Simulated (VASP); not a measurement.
# TiC (Fm-3m) in VASP: a series of runs

TiC is run at these levels: LDA; tasks: single point.

All numbers are computed with VASP 6.6.1; they aren't measurements. Logs are shortened: lines on timing, memory, paths and dates and some standing lists are left out, and cuts for length are marked.

## 1. The cell of the first run

It takes space group Fm-3m (No. 225, cubic). Conventional cell: a = 4.431 Å, b = 4.431 Å, c = 4.431 Å, α = 90.00°, β = 90.00°, γ = 90.00°. Ti (site symmetry m-3m) has 6 C at 2.22 Å within 2.9 Å. C (site symmetry m-3m) has 6 Ti at 2.22 Å within 2.9 Å.

## 2. Single point, LDA

File INCAR:

```
  PREC = Accurate
  ENCUT = 600
  EDIFF = 1E-6
  ISMEAR = -1
  SIGMA = 0.2
  LREAL = F
  LASPH = T
  NELM = 120
  ALGO = Normal
  ISIF = 2
  LWAVE = F
  LCHARG = F
  NBANDS = 15
  GGA_COMPAT = F
```

File KPOINTS:

```
Automatic mesh
0
Gamma
  9 9 9
```

File POSCAR:

```
TiC
1.0
    0.0000000000      2.2154106370      2.2154106370
    2.2154106370      0.0000000000      2.2154106370
    2.2154106370      2.2154106370      0.0000000000
Ti C
1 1
Direct
    0.0000000000      0.0000000000      0.0000000000
    0.5000000000      0.5000000000      0.5000000000
```

Potentials or basis: VASP PAW LDA potentials, release 64 (Ti_sv, C).

Launch:

```
$ cat potpaw_LDA.64/Ti_sv/POTCAR potpaw_LDA.64/C/POTCAR > POTCAR
$ mpirun -np 1 vasp_std > vasp.out
```

OUTCAR:

```text
PREC = Accurate
   ENCUT = 600
   EDIFF = 1E-6
   ISMEAR = -1
   LREAL = F
   LASPH = T
   NELM = 120
   ISIF = 2

 ion  position               nearest neighbor table
   1  0.000  0.000  0.000-   2 2.22   2 2.22   2 2.22   2 2.22   2 2.22   2 2.22
   2  0.500  0.500  0.500-   1 2.22   1 2.22   1 2.22   1 2.22   1 2.22   1 2.22

  LATTYP: Found a face centered cubic cell.
 ALAT       =     4.4308212740

  Lattice vectors:

 A1 = (   0.0000000000,   2.2154106370,   2.2154106370)
 A2 = (   2.2154106370,   0.0000000000,   2.2154106370)
 A3 = (   2.2154106370,   2.2154106370,   0.0000000000)

Analysis of symmetry for initial positions (statically):
=====================================================================
 Subroutine PRICEL returns:
 Original cell was already a primitive cell.

 Routine SETGRP: Setting up the symmetry group for a
 face centered cubic supercell.

 Subroutine GETGRP returns: Found 48 space group operations
 (whereof 48 operations were pure point group operations)
 out of a pool of 48 trial point group operations.

The static configuration has the point symmetry O_h .

Analysis of symmetry for dynamics (positions and initial velocities):
=====================================================================
 Subroutine PRICEL returns:
 Original cell was already a primitive cell.

 Routine SETGRP: Setting up the symmetry group for a
 face centered cubic supercell.

 Subroutine GETGRP returns: Found 48 space group operations
 (whereof 48 operations were pure point group operations)
 out of a pool of 48 trial point group operations.

The dynamic configuration has the point symmetry O_h .

 Subroutine INISYM returns: Found 48 space group operations
 (whereof 48 operations are pure point group operations),
 and found     1 'primitive' translations

----------------------------------------------------------------------------------------

                                     Primitive cell

  volume of cell :      21.7467

  direct lattice vectors                    reciprocal lattice vectors
     0.000000000  2.215410637  2.215410637    -0.225691793  0.225691793  0.225691793
     2.215410637  0.000000000  2.215410637     0.225691793 -0.225691793  0.225691793
     2.215410637  2.215410637  0.000000000     0.225691793  0.225691793 -0.225691793

  length of vectors
     3.133063769  3.133063769  3.133063769     0.390909653  0.390909653  0.390909653

  position of ions in fractional coordinates (direct lattice)
     0.000000000  0.000000000  0.000000000
     0.500000000  0.500000000  0.500000000

  ion indices of the primitive-cell ions
[... 87 lines left out ...]
   NUPDOWN=      -1.0000    fix difference up-down
   EMIN   =  10.00;   EMAX   =-10.00  energy-range for DOS
   EFERMI =   0.00;   METHOD = LEGACY
   ISMEAR =    -1;   SIGMA  =   0.20  broadening in eV -4-tet -1-fermi 0-gaus
   EFERMI_NEDOS =   21; number of points for ismear=-14 and -15
   IALGO  =     38    algorithm
   IMIX   =      4    mixing-type and parameters
     AMIX     =   0.40;   BMIX     =  1.00
     AMIX_MAG =   1.60;   BMIX_MAG =  1.00
  volume/ion in A,a.u.               =      10.87        73.38
  Fermi-wavevector in a.u.,A,eV,Ry     =   1.477919  2.792862 29.718446  2.184244
  Thomas-Fermi vector in A             =   2.592264
   LORBIT       =      0    0 simple, 1 ext, 2 COOP (PROOUT), +10 PAW based schemes
   GGA     = CA    functional components
   LHFCALC =     F    Hartree Fock is set to
   AEXX    =    0.0000 exact exchange contribution
   IVDW    =     0    specifies the selected vdW correction
   LEPSILON=     F    determine dielectric tensor
   LRPA    =     F    only Hartree local field effects (RPA)
 non-spin polarized calculation
  energy-cutoff  :      600.00
  volume of cell :       21.75
 maximum number of plane-waves:       745
 NGX is ok and might be reduce to    28

 number of electron      16.0000000 magnetization

 Free energy of the ion-electron system (eV)
  ---------------------------------------------------
  ext. energy  EPLUGINS =         0.00000000
  ---------------------------------------------------
  free energy    TOTEN  =       -20.35717473 eV

  energy without entropy =      -20.30195583  energy(sigma->0) =      -20.32956528

 E-fermi :   8.4202     XC(G=0): -12.6304

 val. band max:        8.3503274324   @ k =   0.1111   0.0000   0.0000
 cond. band min:       8.5018448784   @ k =   0.1111   0.1111   0.0000
 fundamental gap:      0.1515174460
 Fermi energy:         8.4201846354

 k-point     1 :       0.0000    0.0000    0.0000
  band No.  band energies     occupation
      1     -47.6133      2.00000
      2     -24.0530      2.00000
      3     -24.0530      2.00000
      4     -24.0530      2.00000
      5      -3.4557      2.00000
      6       9.0517      0.08159
      7       9.0517      0.08159
      8       9.0517      0.08159
      9      10.0202      0.00067
     10      10.0202      0.00067
     11      10.0414      0.00060
     12      10.0414      0.00060
     13      10.0414      0.00060
     14      18.0623      0.00000
[... 401 lines left out ...]
      2     -24.3955      2.00000
      3     -24.1858      2.00000
      4     -24.1858      2.00000
      5      -1.2431      2.00000
      6       5.0311      2.00000
      7       7.0165      1.99821
      8       8.3335      1.21332
      9       8.3335      1.21332
     10      10.8939      0.00001
     11      11.6674      0.00000
     12      11.6674      0.00000
     13      13.8444      0.00000
     14      19.2959      0.00000
     15      22.5882      0.00000

 [... further k-points ...]

------------------------ aborting loop because EDIFF is reached ----------------------------------------

  FORCE on cell =-STRESS in cart. coord.  units (eV):
  Direction    XX          YY          ZZ          XY          YZ          ZX
  --------------------------------------------------------------------------------------
  -------------------------------------------------------------------------------------
  Total       -3.4830226     -3.4830226     -3.4830226     -0.0000000     -0.0000000      0.0000000
  in kB     -256.6103480   -256.6103480   -256.6103480     -0.0000000     -0.0000000      0.0000000
  external PRESSURE =    -256.6103480 kB  Pullay stress =       0.0000000 kB

 VOLUME and BASIS-vectors are now :
 -----------------------------------------------------------------------------
  energy-cutoff  :      600.00
  volume of cell :       21.75
      direct lattice vectors                 reciprocal lattice vectors
     0.000000000  2.215410637  2.215410637    -0.225691793  0.225691793  0.225691793
     2.215410637  0.000000000  2.215410637     0.225691793 -0.225691793  0.225691793
     2.215410637  2.215410637  0.000000000     0.225691793  0.225691793 -0.225691793

 POSITION                                       TOTAL-FORCE (eV/Angst)
 -----------------------------------------------------------------------------------
      0.00000      0.00000      0.00000         0.000000     -0.000000      0.000000
      2.21541      2.21541      2.21541         0.000000      0.000000      0.000000
 -----------------------------------------------------------------------------------
    total drift:                               -0.000000      0.000000      0.000000

  FREE ENERGIE OF THE ION-ELECTRON SYSTEM (eV)
  ---------------------------------------------------
  free  energy   TOTEN  =       -20.3571747347 eV

  energy  without entropy=      -20.3019558318  energy(sigma->0) =      -20.32956528
```

stdout:

```text
POSCAR found type information on POSCAR TiC
 POSCAR found :  2 types and       2 ions
 scaLAPACK will be used
 LDA part: xc-table for (Slater(with rela. corr.)+CA(PZ))
 , standard interpolation
 POSCAR, INCAR and KPOINTS ok, starting setup
 FFT: planning ... GRIDC
 FFT: planning ... GRID_SOFT
 FFT: planning ... GRID
 WAVECAR not read
 entering main loop
```

Wall time 13 s (1 thread of Intel Xeon 8481C, shared host); peak memory 0.15 GiB.

Results:

```yaml
Free_energy: -20.3572 eV
Pressure: -25.7 GPa
Band_gap_on_the_k_mesh: zero (bands 8 and 9 overlap by 0.97 eV)
```

Caveat: the cell stands under tension.

## 3. Single point, LDA

This run uses another cell than the first one, of 9.80 Å³/atom.

File INCAR:

```
ALGO = Normal ; EDIFF = 1E-6
ENCUT = 600 ; GGA_COMPAT = False
ISIF = 2 ; ISMEAR = -1
LASPH = True ; LCHARG = True
LELF = True ; LREAL = False
LVHAR = True ; LWAVE = False
NBANDS = 15 ; NELM = 120
PREC = Accurate ; SIGMA = 0.2
```

File KPOINTS:

```
k-points
0
Gamma
  9 9 9
```

File POSCAR:

```
TiC
1.0
    0.0000000000      2.1399330375      2.1399330375
    2.1399330375      0.0000000000      2.1399330375
    2.1399330375      2.1399330375      0.0000000000
Ti C
1 1
Direct
    0.0000000000      0.0000000000      0.0000000000
    0.5000000000      0.5000000000      0.5000000000
```

Potentials or basis: VASP PAW LDA potentials, release 64 (Ti_sv, C).

Launch:

```
$ cat potpaw_LDA.64/Ti_sv/POTCAR potpaw_LDA.64/C/POTCAR > POTCAR
$ mpirun -np 1 vasp_std > vasp.out
```

Wall time 8.4 s (1 thread of Intel Xeon 8481C, shared host); peak memory 0.13 GiB.

It converged, with:

```
Free energy            : -20.5584 eV
Pressure               : -3.0 GPa
Band gap on the k mesh : zero (bands 8 and 9 overlap by 1.04 eV)
```

Levels at points of the mesh, in eV from the Fermi level:
| k point | band 6 | band 7 | band 8 | band 9 | band 10 | band 11 |
| --- | --- | --- | --- | --- | --- | --- |
| (0.00, 0.00, 0.00) | 0.67 | 0.67 | 0.67 | 1.75 | 1.75 | 1.75 |

## 4. Single point, LDA

This run uses another cell than the first one, of 9.53 Å³/atom.

File INCAR:

```
  PREC = Accurate
  ENCUT = 600
  EDIFF = 1E-6
  ISMEAR = -1
  SIGMA = 0.2
  LREAL = False
  LASPH = True
  NELM = 120
  ALGO = Normal
  ISIF = 2
  LWAVE = False
  LCHARG = False
  NBANDS = 15
  GGA_COMPAT = False
```

File KPOINTS:

```
regular mesh
0
Gamma
  9 9 9
```

File POSCAR:

```
TiC
1.0
    0.0000000000      2.1202090301      2.1202090301
    2.1202090301      0.0000000000      2.1202090301
    2.1202090301      2.1202090301      0.0000000000
Ti C
1 1
Direct
    0.0000000000      0.0000000000      0.0000000000
    0.5000000000      0.5000000000      0.5000000000
```

Launch:

```
$ cat potpaw_LDA.64/Ti_sv/POTCAR potpaw_LDA.64/C/POTCAR > POTCAR
$ mpirun -np 1 vasp_std > vasp.out
```

Wall time 6.4 s (1 thread of Intel Xeon 8481C, shared host); peak memory 0.13 GiB.

The run converged. Its results:

* Free energy: -20.5545 eV
* Pressure: 5.0 GPa
* Band gap on the k mesh: zero (bands 8 and 9 overlap by 1.05 eV)

Levels at points of the mesh, in eV from the Fermi level:
```tsv
k point	band 4	band 5	band 6	band 7	band 8	band 9	band 10	band 11	band 12	band 13
(0.00, 0.00, 0.00)	-32.04	-12.48	0.67	0.67	0.67	1.79	1.79	1.79	1.87	1.87
```

Caveat: the cell stands under pressure.

(Continued in part 2 of 2.)

The gap in the log of VASP goes by the Fermi energy; the results here count the filled bands.